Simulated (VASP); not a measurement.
# CmAs3 (Pm-3m) in VASP: single point with PBEsol

Aim: the single point of CmAs3 with PBEsol.

All numbers are computed with VASP 6.6.1; they aren't measurements. Logs are shortened: lines on timing, memory, paths and dates and some standing lists are left out, and cuts for length are marked.

## 1. The cell of the first run

The structure is cubic, space group Pm-3m (No. 221). Conventional cell: a = 4.287 Å, b = 4.287 Å, c = 4.287 Å, α = 90.00°, β = 90.00°, γ = 90.00°. Within 4.0 Å of Cm (site symmetry m-3m) lie 12 As at 3.03 Å. Within 4.0 Å of As (site symmetry 4/mmm) lie 4 Cm at 3.03 Å and 8 As at 3.03 Å.

## 2. Single point, PBEsol, collinear spin

Input file POSCAR:

```
CmAs3
1.0
    4.2867338376      0.0000000000      0.0000000000
    0.0000000000      4.2867338376      0.0000000000
    0.0000000000      0.0000000000      4.2867338376
Cm As
1 3
Direct
    0.0000000000      0.0000000000      0.0000000000
    0.0000000000      0.5000000000      0.5000000000
    0.5000000000      0.5000000000      0.0000000000
    0.5000000000      0.0000000000      0.5000000000
```

Input file INCAR.step1:

```
SYSTEM = CmAs3
ALGO = Normal
EDIFF = 1E-6
ENCUT = 520
GGA = PS
ISIF = 2
ISMEAR = 0
ISPIN = 2
LASPH = .True.
LCHARG = .True.
LMAXMIX = 6
LREAL = .False.
LWAVE = .False.
MAGMOM = 7.05 0 0 0
NBANDS = 28
NELM = 150
PREC = Accurate
SIGMA = 0.05
```

Input file KPOINTS.step1:

```
k-points
0
Gamma
  8 8 8
  0 0 0
```

Input file INCAR.step2:

```
SYSTEM = CmAs3
ALGO = Normal
EDIFF = 1E-6
ENCUT = 520
GGA = PS
ICHARG = 11
ISIF = 2
ISMEAR = -5
ISPIN = 2
LASPH = .True.
LCHARG = .False.
LMAXMIX = 6
LORBIT = 11
LREAL = .False.
LWAVE = .False.
MAGMOM = 7.05 0 0 0
NEDOS = 2001
NELM = 150
PREC = Accurate
SIGMA = 0.05
```

Input file KPOINTS.step2:

```
k-points
0
Gamma
  12 12 12
  0 0 0
```

Potentials or basis: VASP PAW PBE potentials, release 64 (Cm, As).

On the command line:

```
cat potpaw_PBE.64/Cm/POTCAR potpaw_PBE.64/As/POTCAR > POTCAR
cp INCAR.step1 INCAR
cp KPOINTS.step1 KPOINTS
mpirun -np 1 vasp_std > vasp.out
cp INCAR.step2 INCAR
cp KPOINTS.step2 KPOINTS
mpirun -np 1 vasp_std > vasp.out
```

OUTCAR:

```text
SYSTEM = CmAs3
   EDIFF = 1E-6
   ENCUT = 520
   GGA = PS
   ICHARG = 11
   ISIF = 2
   ISMEAR = -5
   ISPIN = 2
   LASPH = .True.
   LORBIT = 11
   LREAL = .False.
   NELM = 150
   PREC = Accurate

 ion  position               nearest neighbor table
   1  0.000  0.000  0.000-   2 3.03   3 3.03   4 3.03   2 3.03   4 3.03   2 3.03   3 3.03   2 3.03
                             3 3.03   4 3.03   4 3.03   3 3.03
   2  0.000  0.500  0.500-   1 3.03   1 3.03   1 3.03   1 3.03
   3  0.500  0.500  0.000-   1 3.03   1 3.03   1 3.03   1 3.03
   4  0.500  0.000  0.500-   1 3.03   1 3.03   1 3.03   1 3.03

  LATTYP: Found a simple cubic cell.
 ALAT       =     4.2867338376

  Lattice vectors:

 A1 = (   4.2867338376,   0.0000000000,   0.0000000000)
 A2 = (   0.0000000000,   4.2867338376,   0.0000000000)
 A3 = (   0.0000000000,   0.0000000000,   4.2867338376)

Analysis of symmetry for initial positions (statically):
=====================================================================
 Subroutine PRICEL returns:
 Original cell was already a primitive cell.

 Routine SETGRP: Setting up the symmetry group for a
 simple cubic supercell.

 Subroutine GETGRP returns: Found 48 space group operations
 (whereof 48 operations were pure point group operations)
 out of a pool of 48 trial point group operations.

The static configuration has the point symmetry O_h .

Analysis of symmetry for dynamics (positions and initial velocities):
=====================================================================
 Subroutine PRICEL returns:
 Original cell was already a primitive cell.

 Routine SETGRP: Setting up the symmetry group for a
 simple cubic supercell.

 Subroutine GETGRP returns: Found 48 space group operations
 (whereof 48 operations were pure point group operations)
 out of a pool of 48 trial point group operations.

The dynamic configuration has the point symmetry O_h .

Analysis of structural, dynamic, and magnetic symmetry:
=====================================================================
 Subroutine PRICEL returns:
 Original cell was already a primitive cell.

 Routine SETGRP: Setting up the symmetry group for a
 simple cubic supercell.

[... 133 lines left out ...]
  Thomas-Fermi vector in A             =   2.360009
   LORBIT       =     11    0 simple, 1 ext, 2 COOP (PROOUT), +10 PAW based schemes
   GGA     = PS    functional components
   LHFCALC =     F    Hartree Fock is set to
   AEXX    =    0.0000 exact exchange contribution
   IVDW    =     0    specifies the selected vdW correction
   LEPSILON=     F    determine dielectric tensor
   LRPA    =     F    only Hartree local field effects (RPA)
 spin polarized calculation
 Fermi weights with tetrahedron method with Bloechl corrections
  energy-cutoff  :      520.00
  volume of cell :       78.77
 maximum number of plane-waves:      2176
 NGX is ok and might be reduce to    32

 number of electron      33.0000002 magnetization      -0.3521152

 Free energy of the ion-electron system (eV)
  ---------------------------------------------------
  ext. energy  EPLUGINS =         0.00000000
  ---------------------------------------------------
  free energy    TOTEN  =       -32.00652226 eV

  energy without entropy =      -32.00652226  energy(sigma->0) =      -32.00652226

 E-fermi :   8.4109     XC(G=0): -11.4574

 val. band max:        8.4524716870   @ k =   0.2500   0.0833   0.0833
 cond. band min:       8.3597579835   @ k =   0.5000   0.1667   0.0000
 fundamental gap:     -0.0927137035
 Fermi energy:         8.4108796534

 spin component 1

 k-point     1 :       0.0000    0.0000    0.0000
  band No.  band energies     occupation
      1     -40.9433      1.00000
      2     -11.4534      1.00000
      3     -11.4533      1.00000
      4     -11.4533      1.00000
      5      -5.7377      1.00000
      6      -0.7512      1.00000
[... 637 lines left out ...]
     23      11.4260      0.00000
     24      12.1087      0.00000

 [... further k-points ...]

 spin component 2

 k-point     1 :       0.0000    0.0000    0.0000
  band No.  band energies     occupation
      1     -41.1935      1.00000
      2     -11.6251      1.00000
      3     -11.6251      1.00000
      4     -11.6251      1.00000
      5      -5.7133      1.00000
      6      -0.7234      1.00000
[... 637 lines left out ...]
     23      11.4379      0.00000
     24      12.0632      0.00000

 [... further k-points ...]

------------------------ aborting loop because EDIFF is reached ----------------------------------------

  FORCE on cell =-STRESS in cart. coord.  units (eV):
  Direction    XX          YY          ZZ          XY          YZ          ZX
  --------------------------------------------------------------------------------------
  -------------------------------------------------------------------------------------
  Total       -3.6013455     -3.6013455     -3.6013455     -0.0000000     -0.0000000     -0.0000000
  in kB      -73.2480063    -73.2480063    -73.2480063     -0.0000000     -0.0000000     -0.0000000
  external PRESSURE =     -73.2480063 kB  Pullay stress =       0.0000000 kB

 VOLUME and BASIS-vectors are now :
 -----------------------------------------------------------------------------
  energy-cutoff  :      520.00
  volume of cell :       78.77
      direct lattice vectors                 reciprocal lattice vectors
     4.286733838  0.000000000  0.000000000     0.233277838  0.000000000  0.000000000
     0.000000000  4.286733838  0.000000000     0.000000000  0.233277838  0.000000000
     0.000000000  0.000000000  4.286733838     0.000000000  0.000000000  0.233277838

 POSITION                                       TOTAL-FORCE (eV/Angst)
 -----------------------------------------------------------------------------------
      0.00000      0.00000      0.00000         0.000000      0.000000      0.000000
      0.00000      2.14337      2.14337         0.000000      0.000000      0.000000
      2.14337      2.14337      0.00000         0.000000      0.000000      0.000000
      2.14337      0.00000      2.14337         0.000000      0.000000      0.000000
 -----------------------------------------------------------------------------------
    total drift:                                0.000000      0.000000     -0.000000

  FREE ENERGIE OF THE ION-ELECTRON SYSTEM (eV)
  ---------------------------------------------------
  free  energy   TOTEN  =       -32.0065222554 eV

  energy  without entropy=      -32.0065222554  energy(sigma->0) =      -32.00652226

 total charge

# of ion       s       p       d       f       tot
--------------------------------------------------
    1        2.140   6.202   0.719   7.354  16.415
    2        1.298   1.342   0.046   0.000   2.686
    3        1.298   1.342   0.046   0.000   2.686
    4        1.298   1.342   0.046   0.000   2.686
--------------------------------------------------
tot          6.033  10.229   0.858   7.354  24.474

 magnetization (x)

# of ion       s       p       d       f       tot
--------------------------------------------------
    1       -0.002   0.009  -0.004  -0.420  -0.417
    2        0.001   0.022  -0.002   0.000   0.022
    3        0.001   0.022  -0.002   0.000   0.022
    4        0.001   0.022  -0.002   0.000   0.022
--------------------------------------------------
tot          0.001   0.076  -0.009  -0.420  -0.352
```

Wall time 3.2 min (1 thread of Intel Xeon 6975P-C (Granite Rapids), shared host); peak memory 0.4 GiB.

Results:

```yaml
Net_moment: -0.35 μB per cell
Site_moments: Cm -0.42; As +0.02 μB
Valence_electrons_inside_the_program's_atomic_spheres: Cm 16.41; As 2.69
```

Levels at points of the mesh, in eV from the Fermi level:
Spin up:
```tsv
k point	band 14	band 15	band 16	band 17	band 18	band 19
(0.00, 0.00, 0.00)	-0.51	0.12	0.12	0.12	1.41	1.81
(0.50, 0.00, 0.00)	-1.19	-0.58	0.06	0.06	0.15	0.60
(0.50, 0.50, 0.00)	-1.41	-0.16	-0.16	-0.06	0.01	0.38
(0.50, 0.50, 0.50)	-0.17	-0.17	0.07	0.07	0.07	1.32
```
Spin down:
| k point | band 13 | band 14 | band 15 | band 16 | band 17 | band 18 | band 19 | band 20 | band 21 | band 22 |
| --- | --- | --- | --- | --- | --- | --- | --- | --- | --- | --- |
| (0.00, 0.00, 0.00) | -1.63 | 0.22 | 0.26 | 0.26 | 0.26 | 1.41 | 1.53 | 1.53 | 1.53 | 1.79 |
| (0.50, 0.00, 0.00) | -1.95 | -1.14 | -0.38 | -0.27 | -0.27 | 0.13 | 0.25 | 0.59 | 0.59 | 1.63 |
| (0.50, 0.50, 0.00) | -1.61 | -1.61 | -0.59 | -0.24 | -0.24 | 0.07 | 0.52 | 0.52 | 0.64 | 2.12 |
| (0.50, 0.50, 0.50) | -0.81 | -0.81 | -0.03 | -0.03 | -0.03 | 0.39 | 1.30 | 3.84 | 3.84 | 4.10 |

Caveat: the magnetic or orbital state may not be the lowest; a moment this small can come from the mesh or the smearing; the PAW data sets were made with another functional, which shifts forces and pressure a little; spin-orbit coupling is left out, which moves the levels of the heavy elements.
